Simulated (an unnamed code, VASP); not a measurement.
One calculation of Rh, two programs

File INCAR:

```
ALGO = Fast ; EDIFF = 1E-6
ENCUT = 520 ; GGA = PE
ISIF = 2 ; ISMEAR = 0
LASPH = True ; LCHARG = True
LELF = True ; LREAL = False
LVHAR = True ; LWAVE = False
NBANDS = 14 ; NELM = 100
PREC = Accurate ; SIGMA = 0.15
```

KPOINTS

```
k-points
0
Gamma
  26 26 26
```

POSCAR

```
Rh
1.0
    0.0000000000      1.8670912766      1.8192171413
    1.8670912766      0.0000000000      1.8192171413
    1.8670912766      1.8670912766      0.0000000000
Rh
1
Direct
    0.0000000000      0.0000000000      0.0000000000
```

Input for the unnamed code:

```yaml
crystal:
  lattice:
    - [0.0, 1.8670912766, 1.8192171413]
    - [1.8670912766, 0.0, 1.8192171413]
    - [1.8670912766, 1.8670912766, 0.0]
  atoms:
    - { symbol: Rh, position: [0.0, 0.0, 0.0] }
basis:
  ecutwfc: 420
kpoints:
  mp_grid: { grid: [26, 26, 26] }
hamiltonian:
  xc: pbe
scf:
  occupations: { method: gaussian, width: 0.15 }
output:
  forces: true
  stress: true
  eigenvalues: true
```

Change from the starting cell: strain -0.025 along x and y, -0.050 along z, atoms carried along.

Alike in both runs: task single point; functional PBE; k mesh 26 × 26 × 26; occupations gaussian, width 0.15 eV; no spin polarisation.

|  | VASP | unnamed code |
| --- | --- | --- |
| version | VASP 6.6.1 | unnamed code |
| potentials or method | VASP PAW PBE potentials, release 64 (Rh_pv) | scalar-relativistic, plane waves, PAW |
| plane-wave cutoff (eV) | 520 | 420 |
| valence electrons in the cell | 15 | 17 |

|  | VASP | unnamed code | unnamed code less VASP |
| --- | --- | --- | --- |
| gap on the k mesh at the Fermi level (eV) | none | none | - |
| pressure (GPa) | 34.2 | 34.3 | +0.04 |
| traceless stress, the component that is largest in VASP (GPa) | 5.18 | 5.19 | +0.010 |

A gap of «none» marks a metal or a gap that the smearing closes. Both programs put the cell under a high pressure, so it lies far from rest at this level. With one functional, cell and mesh, what is left measures potentials, basis and numerics. VASP's potentials hold 15 valence electrons a cell and the unnamed code's 17, so a difference there can come from the potentials and not from the codes.

How long it took:

- unnamed code: 5.5 s of wall time on 2 threads of an Intel Xeon at 2.7 GHz, started by `dft run input.yaml --threads 2 --pin off --max-ram 5120MiB --backend cpu --events-out ev --progress --plain --runs-dir out`.

Each time is that of a single run on a shared host, so it is rough. A run may also have computed things that aren't shown. The unnamed code was a development build.
